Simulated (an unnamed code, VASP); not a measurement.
TiB2, level by level in two programs

```xyz
3
Lattice="3.0292 0.0000 0.0000 -1.5146 2.6234 0.0000 0.0000 0.0000 3.2284" Properties=species:S:1:pos:R:3 pbc="T T T"
Ti    0.0000    0.0000    0.0000
B     1.5146    0.8745    1.6142
B     0.0000    1.7489    1.6142
```

Single points on this cell with VASP 6.6.1 and the unnamed code. Each row is one pair of runs. Alike in all rows: spin: off; k mesh: 5 × 5 × 4; smearing: fermi-dirac, width 0.05 eV; VASP's potentials, cutoff: VASP PAW PBE potentials, release 64 (Ti_sv, B), 520 eV.

```csv
level,"unnamed code's potentials, cutoff","gap on the k mesh at the Fermi level (eV), VASP","gap on the k mesh at the Fermi level (eV), the unnamed code","pressure (GPa), VASP","pressure (GPa), the unnamed code"
PBE0,"unnamed-code PAW, 420 eV",none,none,-5.2,-5.0
PBEsol-based global hybrid,"unnamed-code PAW, 420 eV",none,none,-8.8,-8.8
B3LYP,"unnamed-code PAW, 420 eV",none,none,0.5,0.4
r2SCAN0,"unnamed-code PAW, 500 eV",none,none,-5.3,-5.7
r2SCANh,"unnamed-code PAW, 500 eV",none,none,-2.3,-3.0
HF,"unnamed-code PAW, 420 eV",none,none,1.8,2.9
```

Pressure (GPa): the two programs differ by at most 1.08.

A gap of «none» marks a metal or a gap that the smearing closes.

The k mesh is coarse, so the values compare programs but aren't converged.

The unnamed code was a development build.
